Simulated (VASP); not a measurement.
# Tm2MgC2 in VASP: further runs

Runs on Tm2MgC2. Level: PBE. Tasks: relaxation of shape and atoms at fixed volume, single point.

All numbers are computed with VASP 6.6.1; they aren't measurements. Logs are shortened: lines on timing, memory, paths and dates and some standing lists are left out, and cuts for length are marked.

### 1 The cell of the first run

It takes space group I4/mmm (No. 139, tetragonal). Conventional cell: a = 3.386 Å, b = 3.386 Å, c = 13.118 Å, α = 90.00°, β = 90.00°, γ = 90.00°. Tm (site symmetry 4mm) has 5 C at 2.35 to 2.39 Å and 4 Mg at 3.21 Å and 8 Tm at 3.32 to 3.39 Å within 3.4 Å. Within 2.8 Å of Mg (site symmetry 4/mmm) lie 2 C at 2.08 Å. C (site symmetry 4mm) has 1 Mg at 2.08 Å and 5 Tm at 2.35 to 2.39 Å within 2.8 Å.

### 2 Relaxation of shape and atoms at fixed volume, PBE (15.04 Å³/atom)

INCAR reads:

```
  PREC = Accurate
  ENCUT = 600
  EDIFF = 1E-7
  ISMEAR = 0
  SIGMA = 0.1
  LREAL = False
  LASPH = True
  NELM = 200
  ALGO = Normal
  ISIF = 4
  LWAVE = False
  LCHARG = False
  GGA = PE
  IBRION = 2
  NSW = 50
  EDIFFG = -0.01
  GGA_COMPAT = False
  NELMIN = 4
  LMAXMIX = 6
```

KPOINTS reads:

```
regular mesh
0
Gamma
  12 12 12
```

POSCAR reads:

```
Tm2MgC2
1.0
   -1.6930547920      1.6930547920      6.5590946893
    1.6930547920     -1.6930547920      6.5590946893
    1.6930547920      1.6930547920     -6.5590946893
Tm Mg C
2 1 2
Direct
    0.6624144162      0.6624144162      0.0000000000
    0.3375855838      0.3375855838      0.0000000000
    0.0000000000      0.0000000000      0.0000000000
    0.8412301462      0.8412301462      0.0000000000
    0.1587698538      0.1587698538      0.0000000000
```

Potentials or basis: VASP PAW PBE potentials, release 64 (Tm_3, Mg, C), 4f in core.

Command:

```
$ cat potpaw_PBE.64/Tm_3/POTCAR potpaw_PBE.64/Mg/POTCAR potpaw_PBE.64/C/POTCAR > POTCAR
$ mpirun -np 1 vasp_std > vasp.out
```

OUTCAR:

```text
PREC = Accurate
   ENCUT = 600
   EDIFF = 1E-7
   ISMEAR = 0
   LREAL = False
   LASPH = True
   NELM = 200
   ISIF = 4
   GGA = PE
   IBRION = 2
   NSW = 50
   EDIFFG = -0.01
   NELMIN = 4

 ion  position               nearest neighbor table
   1  0.662  0.662  0.000-   4 2.35   5 2.39   5 2.39   5 2.39   5 2.39   3 3.21   3 3.21   3 3.21
                             3 3.21   2 3.32   2 3.32   2 3.32   2 3.32
   2  0.338  0.338  0.000-   5 2.35   4 2.39   4 2.39   4 2.39   4 2.39   3 3.21   3 3.21   3 3.21
                             3 3.21   1 3.32   1 3.32   1 3.32   1 3.32
   3  0.000  0.000  0.000-   4 2.08   5 2.08   2 3.21   1 3.21   1 3.21   1 3.21   1 3.21   2 3.21
                             2 3.21   2 3.21
   4  0.841  0.841  0.000-   3 2.08   1 2.35   2 2.39   2 2.39   2 2.39   2 2.39
   5  0.159  0.159  0.000-   3 2.08   2 2.35   1 2.39   1 2.39   1 2.39   1 2.39

  LATTYP: Found a body centered tetragonal cell.
 ALAT       =     3.3861095840
 C/A-ratio  =     3.8741183807

  Lattice vectors:

 A1 = (  -1.6930547920,   1.6930547920,   6.5590946893)
 A2 = (   1.6930547920,  -1.6930547920,   6.5590946893)
 A3 = (   1.6930547920,   1.6930547920,  -6.5590946893)

Analysis of symmetry for initial positions (statically):
=====================================================================
 Subroutine PRICEL returns:
 Original cell was already a primitive cell.

 Routine SETGRP: Setting up the symmetry group for a
 body centered tetragonal supercell.

 Subroutine GETGRP returns: Found 16 space group operations
 (whereof 16 operations were pure point group operations)
 out of a pool of 16 trial point group operations.

The static configuration has the point symmetry D_4h.

Analysis of symmetry for dynamics (positions and initial velocities):
=====================================================================
 Subroutine PRICEL returns:
 Original cell was already a primitive cell.

 Routine SETGRP: Setting up the symmetry group for a
 body centered tetragonal supercell.

 Subroutine GETGRP returns: Found 16 space group operations
 (whereof 16 operations were pure point group operations)
 out of a pool of 16 trial point group operations.

The dynamic configuration has the point symmetry D_4h.

 Subroutine INISYM returns: Found 16 space group operations
 (whereof 16 operations are pure point group operations),
 and found     1 'primitive' translations

----------------------------------------------------------------------------------------
[... 109 lines left out ...]
   PSTRESS=    0.0 pullay stress
   NELECT =      28.0000    total number of electrons
   NUPDOWN=      -1.0000    fix difference up-down
   EMIN   =  10.00;   EMAX   =-10.00  energy-range for DOS
   EFERMI =   0.00;   METHOD = LEGACY
   ISMEAR =     0;   SIGMA  =   0.10  broadening in eV -4-tet -1-fermi 0-gaus
   EFERMI_NEDOS =   21; number of points for ismear=-14 and -15
   IALGO  =     38    algorithm
   IMIX   =      4    mixing-type and parameters
     AMIX     =   0.40;   BMIX     =  1.00
     AMIX_MAG =   1.60;   BMIX_MAG =  1.00
  volume/ion in A,a.u.               =      15.04       101.50
  Fermi-wavevector in a.u.,A,eV,Ry     =   1.177729  2.225586 18.871915  1.387047
  Thomas-Fermi vector in A             =   2.314071
   LORBIT       =      0    0 simple, 1 ext, 2 COOP (PROOUT), +10 PAW based schemes
   GGA     = PE    functional components
   LHFCALC =     F    Hartree Fock is set to
   AEXX    =    0.0000 exact exchange contribution
   IVDW    =     0    specifies the selected vdW correction
   LEPSILON=     F    determine dielectric tensor
   LRPA    =     F    only Hartree local field effects (RPA)
 conjugate gradient relaxation of ions
 non-spin polarized calculation
 Gauss-broadening in eV      SIGMA  =   0.10
  energy-cutoff  :      600.00
  volume of cell :       75.20
 maximum number of plane-waves:      2542
   NGX = 27   NGY = 27   NGZ = 27

--------------------------------------- Ionic step        1  -------------------------------------------

 number of electron      28.0000000 magnetization

 Free energy of the ion-electron system (eV)
  ---------------------------------------------------
  ext. energy  EPLUGINS =         0.00000000
  ---------------------------------------------------
  free energy    TOTEN  =       -29.06157974 eV

  energy without entropy =      -29.04644738  energy(sigma->0) =      -29.05401356

------------------------ aborting loop because EDIFF is reached ----------------------------------------

  FORCE on cell =-STRESS in cart. coord.  units (eV):
  Direction    XX          YY          ZZ          XY          YZ          ZX
  --------------------------------------------------------------------------------------
  -------------------------------------------------------------------------------------
  Total        8.4230187      8.4230187      8.1573232      0.0000000     -0.0000000      0.0000000
  in kB      179.4454402    179.4454402    173.7850176      0.0000000     -0.0000000      0.0000000
  external PRESSURE =     177.5586326 kB  Pullay stress =       0.0000000 kB
[... 143 lines left out ...]
--------------------------------------- Ionic step        5  -------------------------------------------

 number of electron      28.0000001 magnetization

 Free energy of the ion-electron system (eV)
  ---------------------------------------------------
  ext. energy  EPLUGINS =         0.00000000
  ---------------------------------------------------
  free energy    TOTEN  =       -29.06790146 eV

  energy without entropy =      -29.05263424  energy(sigma->0) =      -29.06026785

 E-fermi :   3.7589     XC(G=0): -10.9178

 val. band max:        3.7573687560   @ k =  -0.3333  -0.3333   0.1667
 cond. band min:       3.7655081828   @ k =  -0.4167   0.1667   0.0000
 fundamental gap:      0.0081394268
 Fermi energy:         3.7588865469

 k-point     1 :       0.0000    0.0000    0.0000
  band No.  band energies     occupation
      1     -19.9774      2.00000
      2     -19.5072      2.00000
      3     -19.3592      2.00000
      4     -19.3592      2.00000
      5     -19.1757      2.00000
      6     -19.1757      2.00000
[... 481 lines left out ...]
      5     -19.3180      2.00000
      6     -19.2924      2.00000
[... 10 lines left out ...]
     17       7.4862      0.00000
     18       8.3640      0.00000

 [... further k-points ...]

------------------------ aborting loop because EDIFF is reached ----------------------------------------

  FORCE on cell =-STRESS in cart. coord.  units (eV):
  Direction    XX          YY          ZZ          XY          YZ          ZX
  --------------------------------------------------------------------------------------
  -------------------------------------------------------------------------------------
  Total        7.9968497      7.9968497      8.0693519      0.0000000      0.0000000      0.0000000
  in kB      170.3662622    170.3662622    171.9108615      0.0000000      0.0000000      0.0000000
  external PRESSURE =     170.8811286 kB  Pullay stress =       0.0000000 kB
[... 20 lines left out ...]
  FREE ENERGIE OF THE ION-ELECTRON SYSTEM (eV)
  ---------------------------------------------------
  free  energy   TOTEN  =       -29.0679014644 eV

  energy  without entropy=      -29.0526342422  energy(sigma->0) =      -29.06026785

 reached required accuracy - stopping structural energy minimisation
```

CONTCAR:

```text
Tm2MgC2
   1.00000000000000
    -1.6963466619525636    1.6963466619525636    6.5336626980942185
     1.6963466619525636   -1.6963466619525636    6.5336626980942185
     1.6963466619525636    1.6963466619525636   -6.5336626980942185
  Tm              Mg              C
     2     1     2
Direct
     0.6607990043996871    0.6607990043996871    0.0000000000000000
     0.3392009956003130    0.3392009956003130    0.0000000000000000
     0.0000000000000000    0.0000000000000000    0.0000000000000000
     0.8408160353884992    0.8408160353884992    0.0000000000000000
     0.1591839646115007    0.1591839646115007    0.0000000000000000

  0.00000000E+00  0.00000000E+00  0.00000000E+00
  0.00000000E+00  0.00000000E+00  0.00000000E+00
  0.00000000E+00  0.00000000E+00  0.00000000E+00
  0.00000000E+00  0.00000000E+00  0.00000000E+00
  0.00000000E+00  0.00000000E+00  0.00000000E+00
```

Run time: 27 min. Hardware: 1 thread of AMD EPYC 9R45 (Zen 5), shared host; peak memory 0.67 GiB.

What came out:

```yaml
Free_energy: -29.0679 eV
Energy_gained_by_relaxing: 1.3 meV/atom
Ionic_steps: 5
Pressure_after_relaxing: 17.1 GPa
Largest_force_after_relaxing: 0.007 eV/Å
Band_gap_on_the_k_mesh: zero (bands 14 and 15 overlap by 1.44 eV)
```

Forces in eV/Å, atoms in the order of the input:
```
Tm   0.000  0.000 -0.004
Tm   0.000  0.000  0.004
Mg   0.000  0.000  0.000
C    0.000  0.000 -0.007
C    0.000  0.000  0.007
```

Stress tensor (GPa, compression positive):
```
17.04  0.00  0.00
 0.00 17.04  0.00
 0.00  0.00 17.19
```

The path:
```
step  energy change (eV)  largest force (eV/Å)  pressure (GPa)  volume (Å³)
   1              0.0000                0.2766           17.76        75.20
   2             -0.0052                0.0878           17.35        75.20
   3             -0.0058                0.0734           17.17        75.20
   4             -0.0063                0.0294           17.11        75.20
   5             -0.0063                0.0066           17.09        75.20
```

Final structure:
```cif
data_structure
_symmetry_space_group_name_H-M 'P 1'
_symmetry_Int_Tables_number 1
_cell_length_a 6.9602
_cell_length_b 6.9602
_cell_length_c 6.9602
_cell_angle_alpha 151.787
_cell_angle_beta 151.787
_cell_angle_gamma 40.324
_cell_volume 75.20
loop_
_atom_site_label
_atom_site_type_symbol
_atom_site_fract_x
_atom_site_fract_y
_atom_site_fract_z
_atom_site_occupancy
Tm1 Tm 0.66080 0.66080 0.00000 1
Tm2 Tm 0.33920 0.33920 0.00000 1
Mg1 Mg 0.00000 0.00000 0.00000 1
C1 C 0.84082 0.84082 0.00000 1
C2 C 0.15918 0.15918 0.00000 1
```

Caveat: spin-orbit coupling is left out, which moves the levels of the heavy elements; the 4f electrons are frozen in the core, so they carry no moment and show no levels.

### 3 Single point, PBE

INCAR reads:

```
SYSTEM = Tm2MgC2
PREC = Accurate
ENCUT = 600
EDIFF = 1E-6
ISMEAR = 0
SIGMA = 0.2
LREAL = .False.
LASPH = .True.
NELM = 200
ALGO = Normal
ISIF = 2
LWAVE = .False.
LCHARG = .False.
GGA = PE
NBANDS = 39
GGA_COMPAT = .False.
LMAXMIX = 6
```

KPOINTS reads:

```
regular mesh
0
Gamma
  6 4 6
  0 0 0
```

POSCAR reads:

```
Tm2MgC2
1.0
    0.0005818839     -3.5208207130     -0.0027014506
    7.0606727093     -0.0009426357     -0.0067953103
   -1.7720736464      1.7656634587      6.8801443650
Tm Mg C
4 2 4
Direct
    0.6653283955      0.3327075112      0.3314827314
    0.6653472242      0.8327247954      0.3314264388
    0.3345490301      0.1673081393      0.6684170991
    0.3344582300      0.6672772137      0.6685543766
   -0.0002133293      0.4999433275     -0.0000110824
    0.0002922524      0.0000621708      0.0000873782
    0.8426156156      0.4212401909      0.6842868566
    0.8425034172      0.9213127374      0.6841983435
    0.1575937432      0.0786846150      0.3158013452
    0.1575254210      0.5787392987      0.3157565130
```

Potentials or basis: VASP PAW PBE potentials, release 64 (Tm_3, Mg, C), 4f in core.

Command:

```
$ cat potpaw_PBE.64/Tm_3/POTCAR potpaw_PBE.64/Mg/POTCAR potpaw_PBE.64/C/POTCAR > POTCAR
$ mpirun -np 1 vasp_std > vasp.out
```

It took 7.3 min on 1 thread of AMD EPYC 9R45 (Zen 5), shared host; peak memory 0.63 GiB.

The run converged. Its results:

```yaml
Free_energy: -59.2733 eV
Pressure: 0.8 GPa
Largest_force: 0.035 eV/Å
Band_gap_on_the_k_mesh: zero (bands 28 and 29 overlap by 1.00 eV)
```

Forces in eV/Å, atoms in the order of the input:
```
Tm   0.002 -0.004 -0.026
Tm  -0.003 -0.003 -0.025
Tm  -0.005  0.002  0.035
Tm   0.003 -0.002  0.026
Mg   0.000 -0.002  0.002
Mg   0.000  0.002 -0.009
C    0.004  0.003  0.018
C   -0.004  0.001  0.026
C    0.004  0.001 -0.025
C   -0.002  0.001 -0.023
```

Stress tensor (GPa, compression positive):
```
 0.92  0.03  0.08
 0.03  0.89 -0.06
 0.08 -0.06  0.63
```

Levels at points of the mesh, in eV from the Fermi level:
| k point | band 25 | band 26 | band 27 | band 28 | band 29 | band 30 | band 31 | band 32 |
| --- | --- | --- | --- | --- | --- | --- | --- | --- |
| (0.00, 0.00, 0.00) | -0.51 | -0.29 | 0.59 | 0.71 | 0.71 | 0.72 | 0.73 | 2.04 |
| (0.50, 0.00, 0.00) | -1.26 | -1.02 | -0.81 | -0.56 | -0.28 | -0.15 | 1.13 | 1.90 |
| (0.00, 0.50, 0.00) | -0.50 | -0.50 | -0.44 | -0.44 | 0.07 | 0.07 | 2.95 | 2.95 |
| (0.50, 0.50, 0.00) | -1.02 | -1.02 | -0.86 | -0.86 | 0.17 | 0.17 | 2.03 | 2.04 |
| (0.00, 0.00, 0.50) | -0.29 | 0.47 | 0.67 | 0.68 | 0.84 | 0.86 | 1.77 | 2.33 |
| (0.50, 0.00, 0.50) | -1.26 | -1.01 | -0.81 | -0.57 | -0.28 | -0.15 | 1.13 | 1.90 |
| (0.00, 0.50, 0.50) | -0.48 | -0.47 | -0.45 | -0.45 | 0.58 | 0.58 | 2.82 | 2.82 |
| (0.50, 0.50, 0.50) | -1.02 | -1.02 | -0.86 | -0.86 | 0.17 | 0.17 | 2.03 | 2.03 |

Caveat: spin-orbit coupling is left out, which moves the levels of the heavy elements; the 4f electrons are frozen in the core, so they carry no moment and show no levels.
